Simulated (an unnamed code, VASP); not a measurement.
# Yb2Ti in VASP and in the unnamed code

```
Yb Ti
1.0
    -2.74329    2.74329    3.07260
     2.74329   -2.74329    3.07260
     2.74329    2.74329   -3.07260
Yb Ti
2 1
Direct
  0.50000 0.00000 0.50000
  0.00000 0.50000 0.50000
  0.00000 0.00000 0.00000
```

Alike in both runs: functional PBE; k mesh 6 × 6 × 6; occupations gaussian, width 0.1 eV; no spin polarisation.

The unnamed code relaxed the structure, and its values are those at the end. VASP's run is a single point on that final structure, the one shown.

|  | VASP | unnamed code |
| --- | --- | --- |
| version | VASP 6.6.1 | unnamed code |
| potentials or method | VASP PAW PBE potentials, release 64 (Yb, Ti_sv) | scalar-relativistic, plane waves, PAW |
| plane-wave cutoff (eV) | 520 | 420 |
| valence electrons in the cell | 60 | 60 |

```csv
,VASP,unnamed code,unnamed code less VASP
gap on the k mesh at the Fermi level (eV),none,none,-
pressure (GPa),0.0,0.1,+0.09
```

A gap of «none» marks a metal or a gap that the smearing closes.

Neither program's run includes spin-orbit coupling.

Run times:

- unnamed code: 55 s of wall time on 1 thread of an Intel Xeon Platinum 8259CL (Skylake/Cascade Lake), started by `dft run input.yaml --threads 1 --pin off --max-ram 2560MiB --backend cpu --events-out ev --progress --plain --runs-dir out`.

Each time is that of a single run on a host shared with other jobs, which can slow it. The unnamed code's time covers its whole relaxation, of 9 steps. The unnamed code was a development build.
